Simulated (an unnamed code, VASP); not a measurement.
## One calculation of Se, two programs

File INCAR:

```
  PREC = Accurate
  ENCUT = 520
  EDIFF = 1E-8
  ISMEAR = -1
  SIGMA = 0.02
  LREAL = F
  LASPH = T
  NELM = 80
  ALGO = Normal
  ISIF = 2
  LWAVE = F
  LCHARG = F
  GGA = PS
  LEFG = T
  NBANDS = 16
```

Contents of KPOINTS:

```
Automatic mesh
0
Gamma
  8 8 6
```

Contents of POSCAR:

```
Se
1.0
    4.3551696776     -0.0435516968     -0.0435516968
   -2.2153017146      3.7934634270     -0.0159410274
   -0.0494945000     -0.0494945000      4.9494500000
Se
3
Direct
    0.2170000000      0.0000000000      0.1666666667
    0.0000000000      0.2170000000      0.8333333333
    0.7830000000      0.7830000000      0.5000000000
```

Input for the unnamed code:

```yaml
crystal:
  lattice:
    - [4.3551696776, -0.0435516968, -0.0435516968]
    - [-2.2153017146, 3.793463427, -0.0159410274]
    - [-0.0494945, -0.0494945, 4.94945]
  atoms:
    - { symbol: Se, position: [0.217, 0.0, 0.1666666667] }
    - { symbol: Se, position: [0.0, 0.217, 0.8333333333] }
    - { symbol: Se, position: [0.783, 0.783, 0.5] }
kpoints:
  mp_grid: { grid: [8, 8, 6] }
scf:
  occupations: { method: fermi_dirac, width: 0.02 }
hamiltonian:
  xc: pbesol
  pseudopotentials: { kind: paw }
output:
  forces: true
  stress: true
  eigenvalues: true
  efg: { contact_densities: true }
  write_density: true
  write_potential: true
  elf: true
  volumetric_format: npy
```

Change from the starting cell: equal xy, yz and zx shear strains of -2 %, PAW files.

Alike in both runs: task electric field gradients; functional PBEsol; k mesh 8 × 8 × 6; occupations fermi-dirac, width 0.02 eV; no spin polarisation.

|  | VASP | unnamed code |
| --- | --- | --- |
| version | VASP 6.6.1 | unnamed code |
| potentials or method | VASP PAW PBE potentials, release 64 (Se) | PAW with the unnamed code's default frozen-core files, scalar-relativistic |
| plane-wave cutoff (eV) | 520 | 420 |
| valence electrons in the cell | 18 | 48 |

```csv
,VASP,unnamed code,unnamed code less VASP
gap on the k mesh at the Fermi level (eV),1.01,1.02,+0.014
pressure (GPa),3.2,2.9,-0.25
"traceless stress, the component that is largest in VASP (GPa)",1.67,1.56,-0.109
rms of the force components (eV/Å),0.642,0.607,-0.0346
size of Vzz on the site where it differs most (V/Å²),481.3,500.6,+19.33
```

VASP's potentials were made for PBE, not for PBEsol. Atom by atom the forces differ by 0.035 eV/Å (rms over components). With one functional, cell and mesh, what is left measures potentials, basis and numerics. VASP's potentials hold 18 valence electrons a cell and the unnamed code's 48, so a difference there can come from the potentials and not from the codes.

Cost of the runs:

|  | unnamed code | VASP |
| --- | --- | --- |
| wall time | 58 s | not given |
| run on | 1 thread | 1 core |
| processor | Arm Neoverse V2 | Intel Xeon 8259CL |
| launch command | `dft run input.yaml --threads 1 --pin off --max-ram 4096MiB --backend cpu --events-out ev --progress --plain --runs-dir out` | `mpirun -np 1 vasp_std > vasp.out` |

Each run was timed once on a host shared with other jobs, which can slow it. A time includes anything else that the run computed. The unnamed code was a development build.
